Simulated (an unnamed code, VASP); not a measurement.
Nb3H in VASP and in the unnamed code

File INCAR:

```
SYSTEM = Nb3H
ALGO = Normal
DIPOL = 0.5 0.5 0.337
EDIFF = 1E-6
ENCUT = 520
IDIPOL = 3
ISIF = 2
ISMEAR = 0
ISPIN = 2
LASPH = .True.
LCHARG = .False.
LDIPOL = .True.
LMAXMIX = 4
LORBIT = 11
LREAL = .False.
LWAVE = .False.
MAGMOM = 0 0 0 1
NBANDS = 32
NELM = 150
PREC = Accurate
SIGMA = 0.1
```

File KPOINTS:

```
k-points
0
Gamma
  9 9 1
  0 0 0
```

POSCAR

```
Nb3H
1.0
    2.9270177637      0.0000000000      0.0000000000
    0.0000000000      2.9270177637      0.0000000000
    0.0000000000      0.0000000000     21.1957939222
Nb H
3 1
Direct
    0.5000000000      0.5000000000      0.1887166867
    0.0000000000      0.0000000000      0.2876907936
    0.5000000000      0.5000000000      0.3866707684
    0.5000000000      0.8333333333      0.4862188206
```

Input for the unnamed code:

```yaml
crystal:
  lattice:
    - [2.9270177637, 0.0, 0.0]
    - [0.0, 2.9270177637, 0.0]
    - [0.0, 0.0, 21.1957939222]
  atoms:
    - { symbol: Nb, position: [0.5, 0.5, 0.1887166867] }
    - { symbol: Nb, position: [0.0, 0.0, 0.2876907936] }
    - { symbol: Nb, position: [0.5, 0.5, 0.3866707684] }
    - { symbol: H, position: [0.5, 0.8333333333, 0.4862188206], spin: 1.0 }
basis:
  ecutwfc: 420
kpoints:
  mp_grid: { grid: [9, 9, 1] }
hamiltonian:
  xc: lda
scf:
  occupations: { method: gaussian, width: 0.1 }
output:
  forces: true
  eigenvalues: true
  populations: true
magnetization:
  spin_polarized: true
efield:
  axis: 3
  dipole_correction: true
  ramp_width: 0.04
```

Alike in both runs: task single point; functional LDA; k mesh 9 × 9 × 1; occupations gaussian, width 0.1 eV; collinear spin.

|  | VASP | unnamed code |
| --- | --- | --- |
| version | VASP 6.6.1 | unnamed code |
| potentials or method | VASP PAW LDA potentials, release 64 (Nb_sv, H) | scalar-relativistic, plane waves, PAW |
| plane-wave cutoff (eV) | 520 | 420 |
| valence electrons in the cell | 40 | 40 |

|  | VASP | unnamed code | unnamed code less VASP |
| --- | --- | --- | --- |
| gap on the k mesh at the Fermi level (eV) | none | none | - |
| rms of the force components (eV/Å) | 0.903 | 0.903 | +0.0001 |
| net moment per atom (μB) | 0.00 | 0.00 | 0.000 |

LDA's correlation is that of Perdew and Zunger in VASP and of Perdew and Wang (1992) in the unnamed code. Atom by atom the forces differ by 0.000 eV/Å (rms over components). A gap of «none» marks a metal or a gap that the smearing closes. The unnamed code's warnings: seeded moment not kept.

How long it took:

|  | VASP | unnamed code |
| --- | --- | --- |
| wall time | not given | 41 s |
| run on | 1 core | 1 thread |
| processor | Intel Xeon Platinum 8488C (Sapphire Rapids) | Intel Xeon Platinum 8259CL (Skylake/Cascade Lake) |
| launch command | `mpirun -np 1 vasp_std > vasp.out` | `dft run input.yaml --threads 1 --pin off --max-ram 3072MiB --backend cpu --events-out ev --progress --plain --runs-dir out` |

Each run was timed once on a shared host, so it is rough. A run may also have computed things that aren't shown. The unnamed code was a development build. These times show the scale of the cost.
